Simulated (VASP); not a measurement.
# Cd15S16 (a cell with a defect) in VASP: further runs, part 2 of 2

VASP 6.6.1. Earlier steps stand in the parts before.

### Step 3. Single point, PBE

Contents of INCAR:

```
ALGO = Normal
EDIFF = 1E-6
ENCUT = 400
GGA = PE
GGA_COMPAT = False
ISIF = 2
ISMEAR = -1
LASPH = True
LCHARG = True
LELF = True
LREAL = Auto
LVHAR = True
LWAVE = False
NBANDS = 159
NELECT = 278.0
NELM = 120
PREC = Accurate
SIGMA = 0.01
```

Contents of KPOINTS:

```
k-points
0
Gamma
  1 1 1
```

Contents of POSCAR:

```
Cd15S16
1.0
    8.3277842500     -0.0000000600      0.0000000000
   -4.1638920700      7.2120727400      0.0000000000
    0.0000000000      0.0000000000     13.5350132800
Cd S
15 16
Direct
    0.6253837015      0.3124921391      0.4208660075
    0.1700987921      0.3255062858     -0.0021476152
    0.3497682665      0.1747614128      0.7151588107
    0.1361997470      0.3276754261      0.4995939686
    0.3157852945      0.6580371815      0.2334579165
    0.1695947728      0.8438224668     -0.0023555943
    0.3255168779      0.6628395458      0.7480368723
    0.1357174990      0.8087889874      0.4994365990
    0.8629365675      0.1764444283      0.2301954151
    0.6412268294      0.3203931965      0.0181432404
    0.8157809799      0.1727551973      0.7539932757
    0.8622102317      0.6861277236      0.2301690390
    0.6604027443      0.8301753539     -0.0043753189
    0.8154808809      0.6428746930      0.7538499438
    0.6441535531      0.8222265987      0.4968029112
    0.3211036790      0.1606672674      0.5082835796
    0.1934842964      0.3282559809      0.1804102404
    0.3390171040      0.1692136317      0.9134899792
    0.1495692810      0.3304522978      0.6888322019
    0.3104933410      0.6555226478      0.4246558818
    0.1926260914      0.8646349304      0.1801627342
    0.3272730120      0.6634682139      0.9324626241
    0.1492879775      0.8189314254      0.6887316478
    0.8175323981      0.1498253121      0.4182015845
    0.6742911281      0.3369590308      0.2068951055
    0.8252993988      0.1692073962      0.9404825645
    0.6885501500      0.3441186925      0.6594077017
    0.8170933471      0.6676306830      0.4181715882
    0.6653147045      0.8328888596      0.1787973864
    0.8247541341      0.6556076484      0.9403543046
    0.6600102867      0.8300645675      0.6834424029
```

Potentials or basis: VASP PAW PBE potentials, release 64 (Cd, S).

Command:

```sh
$ cat potpaw_PBE.64/Cd/POTCAR potpaw_PBE.64/S/POTCAR > POTCAR
$ mpirun -np 1 vasp_gam > vasp.out
```

OUTCAR:

```text
EDIFF = 1E-6
   ENCUT = 400
   GGA = PE
   ISIF = 2
   ISMEAR = -1
   LASPH = True
   LREAL = Auto
   NELECT = 278.0
   NELM = 120
   PREC = Accurate

 ion  position               nearest neighbor table
   1  0.625  0.312  0.421-  16 2.49  24 2.56  28 2.56  25 2.92  27 3.26  12 3.75   9 3.75
   2  0.170  0.326  0.998-  17 2.48  22 2.59  26 2.61  18 2.61
   3  0.350  0.175  0.715-  27 2.56  23 2.60  19 2.60  18 2.69  16 2.81
   4  0.136  0.328  0.500-  16 2.54  24 2.55  19 2.56  20 2.57
   5  0.316  0.658  0.233-  21 2.51  17 2.51  20 2.59  29 2.63
   6  0.170  0.844  0.998-  21 2.48  22 2.59  30 2.61  18 2.61
   7  0.326  0.663  0.748-  22 2.50  19 2.53  23 2.53  31 2.57
   8  0.136  0.809  0.499-  16 2.54  28 2.55  23 2.56  20 2.57
   9  0.863  0.176  0.230-  17 2.48  25 2.54  24 2.57  29 2.58   1 3.75
  10  0.641  0.320  0.018-  25 2.57  18 2.60  26 2.64  30 2.64
  11  0.816  0.173  0.754-  27 2.51  26 2.53  19 2.56  31 2.65
  12  0.862  0.686  0.230-  21 2.48  25 2.54  28 2.57  29 2.58   1 3.75
  13  0.660  0.830  0.996-  29 2.48  22 2.55  30 2.56  26 2.56
  14  0.815  0.643  0.754-  27 2.51  30 2.53  23 2.56  31 2.65
  15  0.644  0.822  0.497-  31 2.53  28 2.59  24 2.59  20 2.60
[... 245 lines left out ...]
      2     -10.9443      2.00000
      3     -10.8324      2.00000
      4     -10.7424      2.00000
      5     -10.7407      2.00000
      6     -10.7159      2.00000
[... 143 lines left out ...]
    150       4.6837      0.00000
    151       4.7985      0.00000
 [bands above 151 left out]

------------------------ aborting loop because EDIFF is reached ----------------------------------------

  FORCE on cell =-STRESS in cart. coord.  units (eV):
  Direction    XX          YY          ZZ          XY          YZ          ZX
  --------------------------------------------------------------------------------------
  -------------------------------------------------------------------------------------
  Total       27.8651449     28.3536893     13.3870036     -0.4389001      0.0572369      0.0824572
  in kB       54.9191289     55.8819960     26.3843085     -0.8650237      0.1128077      0.1625140
  external PRESSURE =      45.7284778 kB  Pullay stress =       0.0000000 kB

 VOLUME and BASIS-vectors are now :
 -----------------------------------------------------------------------------
  energy-cutoff  :      400.00
  volume of cell :      812.92
      direct lattice vectors                 reciprocal lattice vectors
     8.327784250 -0.000000060  0.000000000     0.120079961  0.069328196  0.000000000
    -4.163892070  7.212072740  0.000000000     0.000000001  0.138656395  0.000000000
     0.000000000  0.000000000 13.535013280     0.000000000  0.000000000  0.073882454

 POSITION                                       TOTAL-FORCE (eV/Angst)
 -----------------------------------------------------------------------------------
      3.90688      2.25372      5.69643         0.050559      0.035211      0.136108
      0.06117      2.34758     13.50595         0.001469     -0.007331     -0.013620
      2.18511      1.26039      9.67968        -0.003316     -0.001415      0.015577
     -0.23016      2.36322      6.76201        -0.014443      0.016200     -0.002379
     -0.11020      4.74581      3.15986        -0.006896     -0.004683     -0.023578
     -2.10124      6.08571     13.50313        -0.006736      0.006403     -0.013276
[... 23 lines left out ...]
      4.13849      4.72829     12.72771         0.002140     -0.018074     -0.009953
      2.04012      5.98649      9.25040         0.010678      0.007023      0.008109
 -----------------------------------------------------------------------------------
    total drift:                                0.001828     -0.000622     -0.004239

  FREE ENERGIE OF THE ION-ELECTRON SYSTEM (eV)
  ---------------------------------------------------
  free  energy   TOTEN  =       -84.7920025295 eV

  energy  without entropy=      -84.7920025295  energy(sigma->0) =      -84.79200253
```

OSZICAR:

```text
N       E                     dE             d eps       ncg     rms          rms(c)
DAV:   1     0.236080331716E+04    0.23608E+04   -0.13329E+05   334   0.139E+03
DAV:   2     0.105355116826E+03   -0.22554E+04   -0.21863E+04   357   0.395E+02
DAV:   3    -0.913326254234E+02   -0.19669E+03   -0.19474E+03   356   0.109E+02
DAV:   4    -0.966411037318E+02   -0.53085E+01   -0.52776E+01   340   0.163E+01
DAV:   5    -0.967804283662E+02   -0.13932E+00   -0.13918E+00   364   0.254E+00    0.305E+01
DAV:   6    -0.850126216930E+02    0.11768E+02   -0.31000E+01   373   0.192E+01    0.256E+01
DAV:   7    -0.848190914710E+02    0.19353E+00   -0.96685E+00   340   0.680E+00    0.120E+01
DAV:   8    -0.848106311757E+02    0.84603E-02   -0.14996E+00   348   0.469E+00    0.178E+00
DAV:   9    -0.847853283895E+02    0.25303E-01   -0.29575E-01   364   0.251E+00    0.615E-01
DAV:  10    -0.847887154070E+02   -0.33870E-02   -0.19853E-02   340   0.539E-01    0.399E-01
DAV:  11    -0.847903720845E+02   -0.16567E-02   -0.23941E-03   356   0.129E-01    0.213E-01
DAV:  12    -0.847915658841E+02   -0.11938E-02   -0.78203E-04   332   0.803E-02    0.819E-02
DAV:  13    -0.847919298329E+02   -0.36395E-03   -0.37401E-04   348   0.573E-02    0.355E-02
DAV:  14    -0.847919960738E+02   -0.66241E-04   -0.10071E-04   340   0.265E-02    0.302E-02
DAV:  15    -0.847920004623E+02   -0.43886E-05   -0.16070E-05   308   0.888E-03    0.156E-02
DAV:  16    -0.847920022204E+02   -0.17580E-05   -0.27973E-06   252   0.453E-03    0.868E-03
DAV:  17    -0.847920025295E+02   -0.30908E-06   -0.10266E-06   212   0.254E-03
   1 F= -.84792003E+02 E0= -.84792003E+02  d E =-.883869E-12
```

It took 4.4 min on 1 thread of Intel Xeon 8481C, shared host; peak memory 0.54 GiB.

What came out:

```yaml
Free_energy: -84.7920 eV
Largest_force: 0.149 eV/Å
```

Forces on the atoms (eV/Å):
```
Cd   0.051  0.035  0.136
Cd   0.001 -0.007 -0.014
Cd  -0.003 -0.001  0.016
Cd  -0.014  0.016 -0.002
Cd  -0.007 -0.005 -0.024
Cd  -0.007  0.006 -0.013
Cd  -0.003 -0.002  0.002
Cd   0.014 -0.020  0.001
Cd  -0.022  0.012 -0.021
Cd  -0.002 -0.001  0.051
Cd   0.000 -0.018  0.017
Cd  -0.001 -0.024 -0.023
Cd   0.002  0.001 -0.014
Cd  -0.016  0.008  0.017
Cd  -0.008 -0.004 -0.004
S    0.024  0.013  0.005
S    0.040 -0.024  0.012
S    0.011  0.007 -0.048
S    0.001  0.003  0.004
S   -0.002 -0.001 -0.009
S    0.000  0.048  0.015
S   -0.005 -0.002  0.011
S    0.003  0.000  0.003
S    0.014 -0.011 -0.017
S   -0.049 -0.029 -0.017
S   -0.016  0.010 -0.010
S    0.002  0.002 -0.072
S   -0.003  0.009 -0.018
S   -0.016 -0.010  0.020
S    0.002 -0.018 -0.010
S    0.011  0.007  0.008
```

Levels at points of the mesh, in eV from the Fermi level:
| k point | band 135 | band 136 | band 137 | band 138 | band 139 | band 140 | band 141 | band 142 | band 143 | band 144 |
| --- | --- | --- | --- | --- | --- | --- | --- | --- | --- | --- |
| (0.00, 0.00, 0.00) | -0.63 | -0.57 | -0.55 | -0.34 | -0.27 | 0.67 | 2.24 | 2.39 | 2.50 | 2.65 |

Caveat: the k points lie up to 0.87 Å⁻¹ apart, too coarse for converged energies, forces and pressures; the cell carries a net charge on a neutralising background, which shifts energy and pressure; the cell is charged against a uniform background, so pressure and absolute levels hang on convention.
